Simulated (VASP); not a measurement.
# GeSO in VASP: settings compared

GeSO is run at these levels: PBE, r2SCAN; tasks: single point.

Program: VASP 6.6.1. These are calculated values, not measurements. Logs are shortened: lines on timing, memory, paths and dates and some standing lists are left out, and cuts for length are marked.

### 1 The cell of the first run

The cell holds a slab with vacuum, 3 atoms: a = 3.158 Å, b = 3.158 Å, c = 28.653 Å, α = 90.00°, β = 90.00°, γ = 120.00°.

### 2 Single point, PBE

The input, INCAR:

```
PREC = Accurate
ENCUT = 520
EDIFF = 1E-6
ISMEAR = 0
SIGMA = 0.01
LREAL = False
LASPH = True
NELM = 80
ALGO = Normal
ISIF = 2
LWAVE = False
LCHARG = False
LDIPOL = True
IDIPOL = 3
DIPOL = 0.5 0.5 0.314
GGA = PE
NBANDS = 20
```

The input, KPOINTS:

```
Automatic mesh
0
Gamma
  12 12 1
```

The input, POSCAR:

```
GeSO
1.0
    3.1581350520      0.0000000000      0.0000000000
   -1.5790675260      2.7350251836      0.0000000000
    0.0000000000      0.0000000000     28.6526853976
Ge O S
1 1 1
Direct
    0.0000000000      0.0000000000      0.3200238417
    0.3333333333      0.6666666667      0.3516694378
    0.6666666667      0.3333333333      0.2706267727
```

Potentials or basis: VASP PAW PBE potentials, release 64 (Ge_d, O, S).

Run with:

```sh
> cat potpaw_PBE.64/Ge_d/POTCAR potpaw_PBE.64/O/POTCAR potpaw_PBE.64/S/POTCAR > POTCAR
> mpirun -np 1 vasp_std > vasp.out
```

OUTCAR:

```text
PREC = Accurate
   ENCUT = 520
   EDIFF = 1E-6
   ISMEAR = 0
   LREAL = False
   LASPH = True
   NELM = 80
   ISIF = 2
   GGA = PE

 ion  position               nearest neighbor table
   1  0.000  0.000  0.320-   2 2.04   2 2.04   2 2.04   3 2.31   3 2.31   3 2.31
   2  0.333  0.667  0.352-   1 2.04   1 2.04   1 2.04
   3  0.667  0.333  0.271-   1 2.31   1 2.31   1 2.31

  LATTYP: Found a hexagonal cell.
 ALAT       =     3.1581350520
 C/A-ratio  =     9.0726599483

  Lattice vectors:

 A1 = (   3.1581350520,   0.0000000000,   0.0000000000)
 A2 = (  -1.5790675260,   2.7350251836,   0.0000000000)
 A3 = (   0.0000000000,   0.0000000000,  28.6526853976)

Analysis of symmetry for initial positions (statically):
=====================================================================
 Subroutine PRICEL returns:
 Original cell was already a primitive cell.

 Routine SETGRP: Setting up the symmetry group for a
 hexagonal supercell.

 Subroutine GETGRP returns: Found  6 space group operations
 (whereof  6 operations were pure point group operations)
 out of a pool of 24 trial point group operations.

The static configuration has the point symmetry C_3v.

Analysis of symmetry for dynamics (positions and initial velocities):
=====================================================================
 Subroutine PRICEL returns:
 Original cell was already a primitive cell.

 Routine SETGRP: Setting up the symmetry group for a
 hexagonal supercell.

 Subroutine GETGRP returns: Found  6 space group operations
 (whereof  6 operations were pure point group operations)
 out of a pool of 24 trial point group operations.

The dynamic configuration has the point symmetry C_3v.

 Subroutine INISYM returns: Found  6 space group operations
 (whereof  6 operations are pure point group operations),
 and found     1 'primitive' translations

----------------------------------------------------------------------------------------

                                     Primitive cell

  volume of cell :     247.4898

  direct lattice vectors                    reciprocal lattice vectors
     3.158135052  0.000000000  0.000000000     0.316642570  0.182813673  0.000000000
    -1.579067526  2.735025184  0.000000000     0.000000000  0.365627346  0.000000000
     0.000000000  0.000000000 28.652685398     0.000000000  0.000000000  0.034900743

  length of vectors
     3.158135052  3.158135052 28.652685398     0.365627346  0.365627346  0.034900743

  position of ions in fractional coordinates (direct lattice)
     0.000000000  0.000000000  0.320023842
     0.333333333  0.666666667  0.351669438
     0.666666667  0.333333333  0.270626773

  ion indices of the primitive-cell ions
   primitive index   ion index
                 1           1
                 2           2
                 3           3

----------------------------------------------------------------------------------------

 KPOINTS: Automatic mesh

Automatic generation of k-mesh.
 Grid dimensions read from file:
 generate k-points for:   12   12    1

 Generating k-lattice:

  Cartesian coordinates                     Fractional coordinates (reciprocal lattice)
     0.026386881  0.015234473  0.000000000     0.083333333  0.000000000  0.000000000
     0.000000000  0.030468946  0.000000000     0.000000000  0.083333333  0.000000000
     0.000000000  0.000000000  0.034900743     0.000000000  0.000000000  1.000000000

  Length of vectors
     0.030468946  0.030468946  0.034900743

  Shift w.r.t. Gamma in fractional coordinates (k-lattice)
     0.000000000  0.000000000  0.000000000

 Subroutine IBZKPT returns following result:
 ===========================================

 Found     19 irreducible k-points:

 Following reciprocal coordinates:
            Coordinates               Weight
  0.000000  0.000000  0.000000      1.000000
  0.083333 -0.000000  0.000000      6.000000
  0.166667 -0.000000  0.000000      6.000000
  0.250000 -0.000000  0.000000      6.000000
  0.333333 -0.000000  0.000000      6.000000
  0.416667 -0.000000  0.000000      6.000000
[... 11 lines left out ...]
  0.333333  0.250000  0.000000     12.000000
  0.333333  0.333333  0.000000      2.000000
   k-points           NKPTS =     19   k-points in BZ     NKDIM =     19   number of bands    NBANDS=     20
   number of dos      NEDOS =    301   number of ions     NIONS =      3
   total plane-waves  NPLWV = 124416
   dimension x,y,z NGX =    24 NGY =   24 NGZ =  216
   dimension x,y,z NGXF=    48 NGYF=   48 NGZF=  432
   ions per type =               1   1   1
   NGX,Y,Z   is equivalent  to a cutoff of  12.63, 12.63, 12.53 a.u.
   NGXF,Y,Z  is equivalent  to a cutoff of  25.27, 25.27, 25.07 a.u.
 SYSTEM =  unknown system
   PREC   = accura    normal or accurate (medium, high low for compatibility)
   ISTART =      0    job   : 0-new  1-cont  2-samecut
   ICHARG =      2    charge: 1-file 2-atom 10-const
   ISPIN  =      1    spin polarized calculation?
   LNONCOLLINEAR =      F non collinear calculations
   LSORBIT =      F    spin-orbit coupling
   LASPH  =      T    aspherical Exc in radial PAW
   ENCUT  =  520.0 eV  38.22 Ry    6.18 a.u.   5.87  5.87 53.28*2*pi/ulx,y,z
   NELM   =     80;   NELMIN=  2; NELMDL= -5     # of ELM steps
   EDIFF  = 0.1E-05   stopping-criterion for ELM
   LREAL  =      F    real-space projection
   EDIFFG = 0.1E-04   stopping-criterion for IOM
   NSW    =      0    number of steps for IOM
   IBRION =     -1    ionic relax: 0-MD 1-quasi-New 2-CG
   NFREE  =      0    steps in history (QN), initial steepest desc. (CG)
   ISIF   =      2    stress and relaxation
   ISYM   =      2    0-nonsym 1-usesym 2-fastsym
   POTIM  = 0.5000    time-step for ionic-motion
   TEBEG  =    0.0;   TEEND  =   0.0 temperature during run
   PSTRESS=    0.0 pullay stress
   NELECT =      26.0000    total number of electrons
   NUPDOWN=      -1.0000    fix difference up-down
   EMIN   =  10.00;   EMAX   =-10.00  energy-range for DOS
   EFERMI =   0.00;   METHOD = LEGACY
   ISMEAR =     0;   SIGMA  =   0.01  broadening in eV -4-tet -1-fermi 0-gaus
   EFERMI_NEDOS =   21; number of points for ismear=-14 and -15
   IALGO  =     38    algorithm
   IMIX   =      4    mixing-type and parameters
     AMIX     =   0.40;   BMIX     =  1.00
     AMIX_MAG =   1.60;   BMIX_MAG =  1.00
  volume/ion in A,a.u.               =      82.50       556.71
  Fermi-wavevector in a.u.,A,eV,Ry     =   0.772467  1.459752  8.118676  0.596706
  Thomas-Fermi vector in A             =   1.874105
   LORBIT       =      0    0 simple, 1 ext, 2 COOP (PROOUT), +10 PAW based schemes
   GGA     = PE    functional components
   LHFCALC =     F    Hartree Fock is set to
   AEXX    =    0.0000 exact exchange contribution
   IVDW    =     0    specifies the selected vdW correction
   LEPSILON=     F    determine dielectric tensor
   LRPA    =     F    only Hartree local field effects (RPA)
 non-spin polarized calculation
 Gauss-broadening in eV      SIGMA  =   0.01
  energy-cutoff  :      520.00
  volume of cell :      247.49
 maximum number of plane-waves:      6708
 NGX is ok and might be reduce to    24
   NGX = 11   NGY = 11   NGZ =107

 number of electron      26.0000002 magnetization

 dipolmoment           0.000000      0.000000      0.036756 electrons x Angstroem

 Free energy of the ion-electron system (eV)
  ---------------------------------------------------
  ext. energy  EPLUGINS =         0.00000000
  ---------------------------------------------------
  free energy    TOTEN  =       -15.33633709 eV

  energy without entropy =      -15.33633709  energy(sigma->0) =      -15.33633709

 E-fermi :  -3.9704     XC(G=0):  -2.2402

 val. band max:       -4.0149454448   @ k =   0.0000   0.0000   0.0000
 cond. band min:      -3.3504245976   @ k =   0.0000   0.0000   0.0000
 fundamental gap:      0.6645208472
 Fermi energy:        -3.9703699246

 k-point     1 :       0.0000    0.0000    0.0000
  band No.  band energies     occupation
      1     -29.2175      2.00000
      2     -29.2141      2.00000
      3     -29.2141      2.00000
      4     -29.1622      2.00000
      5     -29.1622      2.00000
      6     -23.6712      2.00000
[... 12 lines left out ...]
     19       2.2416      0.00000
     20       2.2416      0.00000

 k-point     2 :       0.0833   -0.0000    0.0000
  band No.  band energies     occupation
      1     -29.2259      2.00000
      2     -29.2110      2.00000
      3     -29.2086      2.00000
      4     -29.1642      2.00000
      5     -29.1615      2.00000
      6     -23.6033      2.00000
[... 12 lines left out ...]
     19       2.4734      0.00000
     20       2.5774      0.00000

 k-point     3 :       0.1667   -0.0000    0.0000
  band No.  band energies     occupation
      1     -29.2451      2.00000
      2     -29.2041      2.00000
      3     -29.1987      2.00000
      4     -29.1684      2.00000
      5     -29.1580      2.00000
      6     -23.4095      2.00000
[... 12 lines left out ...]
     19       3.0099      0.00000
     20       3.0149      0.00000

 k-point     4 :       0.2500   -0.0000    0.0000
  band No.  band energies     occupation
      1     -29.2712      2.00000
      2     -29.1983      2.00000
      3     -29.1903      2.00000
      4     -29.1693      2.00000
      5     -29.1496      2.00000
      6     -23.1224      2.00000
[... 12 lines left out ...]
     19       3.5132      0.00000
     20       3.5264      0.00000

 k-point     5 :       0.3333   -0.0000    0.0000
  band No.  band energies     occupation
      1     -29.2972      2.00000
      2     -29.1961      2.00000
      3     -29.1912      2.00000
      4     -29.1612      2.00000
      5     -29.1374      2.00000
      6     -22.8038      2.00000
[... 12 lines left out ...]
     19       4.0302      0.00000
     20       4.2544      0.00000

 k-point     6 :       0.4167   -0.0000    0.0000
  band No.  band energies     occupation
      1     -29.3162      2.00000
      2     -29.1960      2.00000
      3     -29.1947      2.00000
      4     -29.1526      2.00000
      5     -29.1270      2.00000
      6     -22.5454      2.00000
[... 12 lines left out ...]
     19       4.7915      0.00000
     20       5.1909      0.00000

 k-point     7 :       0.5000   -0.0000    0.0000
  band No.  band energies     occupation
      1     -29.3232      2.00000
      2     -29.1962      2.00000
      3     -29.1961      2.00000
      4     -29.1492      2.00000
      5     -29.1230      2.00000
      6     -22.4444      2.00000
[... 12 lines left out ...]
     19       5.7758      0.00000
     20       6.2113      0.00000
[... 162 lines left out ...]
 k-point    15 :       0.3333    0.1667    0.0000
  band No.  band energies     occupation
      1     -29.3023      2.00000
      2     -29.2112      2.00000
      3     -29.1841      2.00000
      4     -29.1580      2.00000
      5     -29.1335      2.00000
      6     -22.4536      2.00000
[... 12 lines left out ...]
     19       5.3225      0.00000
     20       5.6169      0.00000

 k-point    16 :       0.4167    0.1667    0.0000
  band No.  band energies     occupation
      1     -29.3068      2.00000
      2     -29.2120      2.00000
      3     -29.1853      2.00000
      4     -29.1518      2.00000
      5     -29.1345      2.00000
      6     -22.3653      2.00000
[... 12 lines left out ...]
     19       6.1396      0.00000
     20       6.6871      0.00000

 k-point    17 :       0.2500    0.2500    0.0000
  band No.  band energies     occupation
      1     -29.2932      2.00000
      2     -29.2184      2.00000
      3     -29.1735      2.00000
      4     -29.1686      2.00000
      5     -29.1359      2.00000
      6     -22.4568      2.00000
[... 12 lines left out ...]
     19       5.3493      0.00000
     20       5.5416      0.00000

 k-point    18 :       0.3333    0.2500    0.0000
  band No.  band energies     occupation
      1     -29.2935      2.00000
      2     -29.2247      2.00000
      3     -29.1731      2.00000
      4     -29.1583      2.00000
      5     -29.1423      2.00000
      6     -22.3192      2.00000
[... 12 lines left out ...]
     19       6.3294      0.00000
     20       6.6033      0.00000

 k-point    19 :       0.3333    0.3333    0.0000
  band No.  band energies     occupation
      1     -29.2877      2.00000
      2     -29.2320      2.00000
      3     -29.1623      2.00000
      4     -29.1592      2.00000
      5     -29.1519      2.00000
      6     -22.2693      2.00000
[... 12 lines left out ...]
     19       7.0147      0.00000
     20       7.0945      0.00000

------------------------ aborting loop because EDIFF is reached ----------------------------------------

 vacuum level on the upper side and lower side of the slab       (xc-potential included)         0.371        -0.385

  FORCE on cell =-STRESS in cart. coord.  units (eV):
  Direction    XX          YY          ZZ          XY          YZ          ZX
  --------------------------------------------------------------------------------------
  -------------------------------------------------------------------------------------
  Total        1.3141317      1.3141317      1.0021403      0.0000000      0.0000000      0.0000000
  in kB        8.5073075      8.5073075      6.4875656      0.0000000      0.0000000      0.0000000
  external PRESSURE =       7.8340602 kB  Pullay stress =       0.0000000 kB

 VOLUME and BASIS-vectors are now :
 -----------------------------------------------------------------------------
  energy-cutoff  :      520.00
  volume of cell :      247.49
      direct lattice vectors                 reciprocal lattice vectors
     3.158135052  0.000000000  0.000000000     0.316642570  0.182813673  0.000000000
    -1.579067526  2.735025184  0.000000000     0.000000000  0.365627346  0.000000000
     0.000000000  0.000000000 28.652685398     0.000000000  0.000000000  0.034900743

 POSITION                                       TOTAL-FORCE (eV/Angst)
 -----------------------------------------------------------------------------------
      0.00000      0.00000      9.16954         0.000000     -0.000000     -0.013844
     -0.00000      1.82335     10.07627         0.000000     -0.000000      0.456951
      1.57907      0.91168      7.75418        -0.000000      0.000000     -0.443107
 -----------------------------------------------------------------------------------
    total drift:                               -0.000000     -0.000001      0.002271

  FREE ENERGIE OF THE ION-ELECTRON SYSTEM (eV)
  ---------------------------------------------------
  free  energy   TOTEN  =       -15.3363370923 eV

  energy  without entropy=      -15.3363370923  energy(sigma->0) =      -15.33633709

 vacuum level on the upper side and lower side of the slab         2.393         1.623
```

It took 1.8 min on 1 thread of Intel Xeon Platinum 8488C (Sapphire Rapids), shared host; peak memory 0.39 GiB.

What came out:

```
Free energy            : -15.3363 eV
Largest force          : 0.457 eV/Å
Band gap on the k mesh : 0.66 eV, direct
```

Forces in eV/Å, atoms in the order of the input:
```
Ge   0.000  0.000 -0.014
O    0.000  0.000  0.457
S    0.000  0.000 -0.443
```

### 3 Single point, r2SCAN

POSCAR is that of step 2.

The input, INCAR.step1:

```
SYSTEM = GeSO
PREC = Accurate
ENCUT = 520
ISMEAR = 0
SIGMA = 0.01
LREAL = .False.
LASPH = .True.
NELM = 60
LDIPOL = .True.
IDIPOL = 3
DIPOL = 0.5 0.5 0.314
NBANDS = 20
GGA = PE
ALGO = Normal
EDIFF = 1E-4
LWAVE = .True.
LCHARG = .False.
```

The input, INCAR.step2:

```
SYSTEM = GeSO
PREC = Accurate
ENCUT = 520
EDIFF = 1E-6
ISMEAR = 0
SIGMA = 0.01
LREAL = .False.
LASPH = .True.
NELM = 60
ALGO = Normal
ISIF = 2
LWAVE = .False.
LCHARG = .False.
LDIPOL = .True.
IDIPOL = 3
DIPOL = 0.5 0.5 0.314
METAGGA = R2SCAN
LMIXTAU = .True.
NBANDS = 20
ISTART = 1
```

The input, KPOINTS:

```
Automatic mesh
0
Gamma
  12 12 1
  0 0 0
```

Potentials or basis: VASP PAW PBE potentials, release 64 (Ge_d, O, S).

Run with:

```sh
> cat potpaw_PBE.64/Ge_d/POTCAR potpaw_PBE.64/O/POTCAR potpaw_PBE.64/S/POTCAR > POTCAR
> cp INCAR.step1 INCAR
> mpirun -np 1 vasp_std > vasp.out
> cp INCAR.step2 INCAR
> mpirun -np 1 vasp_std > vasp.out
```

It took 6.3 min on 1 thread of Intel Xeon Platinum 8488C (Sapphire Rapids), shared host; peak memory 0.44 GiB.

Results (log left out):

* Free energy: -29.7871 eV
* Largest force: 0.038 eV/Å
* Band gap on the k mesh: 1.03 eV, direct

Forces in eV/Å, atoms in the order of the input:
```
Ge   0.000  0.000 -0.038
O    0.000  0.000  0.034
S    0.000  0.000  0.004
```

Levels at points of the mesh, in eV from the valence-band top:
| k point | band 9 | band 10 | band 11 | band 12 | band 13 | band 14 | band 15 | band 16 | band 17 | band 18 |
| --- | --- | --- | --- | --- | --- | --- | --- | --- | --- | --- |
| (0.00, 0.00, 0.00) | -3.57 | -3.57 | -2.30 | 0.00 | 0.00 | 1.03 | 5.77 | 5.95 | 6.31 | 6.71 |
| (0.50, 0.00, 0.00) | -6.75 | -4.89 | -3.45 | -1.90 | -1.16 | 1.31 | 5.61 | 7.16 | 8.01 | 8.47 |

Caveat: the PAW data sets were made with another functional, which shifts forces and pressure a little.
